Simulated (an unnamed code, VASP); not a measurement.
# HfSn3S8: VASP beside the unnamed code

```
CELL_PARAMETERS angstrom
3.73506 2.15644 6.04792
-3.73506 2.15644 6.04792
0.00000 -4.31288 6.04792
ATOMIC_POSITIONS crystal
Hf 0.50000 0.50000 0.50000
Sn 0.50000 0.00000 0.50000
Sn 0.50000 0.50000 0.00000
Sn 0.00000 0.50000 0.50000
S 0.74647 0.74647 0.74647
S 0.74507 0.26010 0.74507
S 0.74507 0.74507 0.26010
S 0.26010 0.74507 0.74507
S 0.25353 0.25353 0.25353
S 0.25493 0.73990 0.25493
S 0.25493 0.25493 0.73990
S 0.73990 0.25493 0.25493
```

Alike in both runs: functional PBE; k mesh 6 × 6 × 6; occupations gaussian, width 0.02 eV; no spin polarisation.

The unnamed code relaxed the structure, and its values are those at the end. VASP's run is a single point on that final structure, the one shown.

|  | VASP | unnamed code |
| --- | --- | --- |
| version | VASP 6.6.1 | unnamed code |
| potentials or method | VASP PAW PBE potentials, release 64 (Hf_pv, Sn_d, S) | scalar-relativistic, plane waves, PAW |
| plane-wave cutoff (eV) | 520 | 420 |
| valence electrons in the cell | 100 | 116 |

```csv
,VASP,unnamed code,unnamed code less VASP
gap on the k mesh at the Fermi level (eV),0.73,0.72,-0.010
least direct gap on the mesh (eV),0.81,0.80,-0.011
pressure (GPa),-0.2,0.0,+0.23
rms of the force components (eV/Å),0.017,0.001,-0.0163
```

VASP's potentials hold 100 valence electrons a cell and the unnamed code's 116, so a difference there can come from the potentials and not from the codes.

Spin-orbit coupling is off throughout.

How long it took:

|  | VASP | unnamed code |
| --- | --- | --- |
| wall time | not given | 180 s |
| run on | 1 core | 1 thread |
| processor | Intel Xeon Platinum 8259CL (Skylake/Cascade Lake) | Intel Xeon 6975P-C (Granite Rapids) |
| launch command | `mpirun -np 1 vasp_std > vasp.out` | `dft run input.yaml --threads 1 --pin off --max-ram 2560MiB --backend cpu --events-out ev --progress --plain --runs-dir out` |

Each time is that of a single run on a host shared with other jobs, which can slow it. The unnamed code's time covers its whole relaxation, of 6 steps. The unnamed code was a development build. These times show the scale of the cost.
